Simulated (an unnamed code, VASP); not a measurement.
**One calculation of Hf2I3, two programs**

```
Hf I
1.0
     4.91415    0.00000    0.00000
    -2.45707    4.25578    0.00000
     0.00000    0.00000    8.09469
Hf I
2 3
Direct
  0.33333 0.66667 0.08937
  0.66667 0.33333 0.91063
  0.00000 0.00000 0.00000
  0.33333 0.66667 0.71342
  0.66667 0.33333 0.28658
```

Alike in both runs: functional PBE; k mesh 6 × 6 × 2; occupations gaussian, width 0.1 eV; no spin polarisation.

The unnamed code relaxed the structure, and its values are those at the end. VASP's run is a single point on that final structure, the one shown.

|  | VASP | unnamed code |
| --- | --- | --- |
| version | VASP 6.6.1 | unnamed code |
| potentials or method | VASP PAW PBE potentials, release 64 (Hf_pv, I) | scalar-relativistic, plane waves, PAW |
| plane-wave cutoff (eV) | 520 | 420 |
| valence electrons in the cell | 41 | 103 |

The unnamed code gave:

* gap on the k mesh at the Fermi level (eV): none
* pressure (GPa): 0.0
* rms of the force components (eV/Å): 0.003

Question: What did VASP give for the same quantities?

Answer: gap on the k mesh at the Fermi level (eV): none; pressure (GPa): -0.3; rms of the force components (eV/Å): 0.018.

A gap of «none» marks a metal or a gap that the smearing closes. The functional is the same, so the differences come from potentials, cutoffs and numerics. VASP's potentials hold 41 valence electrons a cell and the unnamed code's 103, so a difference there can come from the potentials and not from the codes.

The k mesh is coarse, so the values compare programs but aren't converged. Spin-orbit coupling is off throughout.

Time and hardware:

|  | unnamed code | VASP |
| --- | --- | --- |
| wall time | 71 s | not given |
| run on | 1 thread | 1 core |
| processor | Intel Xeon 6975P-C (Granite Rapids) | AMD EPYC 9R45 (Zen 5) |
| launch command | `dft run input.yaml --threads 1 --pin off --max-ram 2560MiB --backend cpu --events-out ev --progress --plain --runs-dir out` | `mpirun -np 1 vasp_std > vasp.out` |

Each time is that of a single run on a shared host, so it is rough. The unnamed code's time covers its whole relaxation, of 14 steps. The unnamed code was a development build. These times show the scale of the cost.
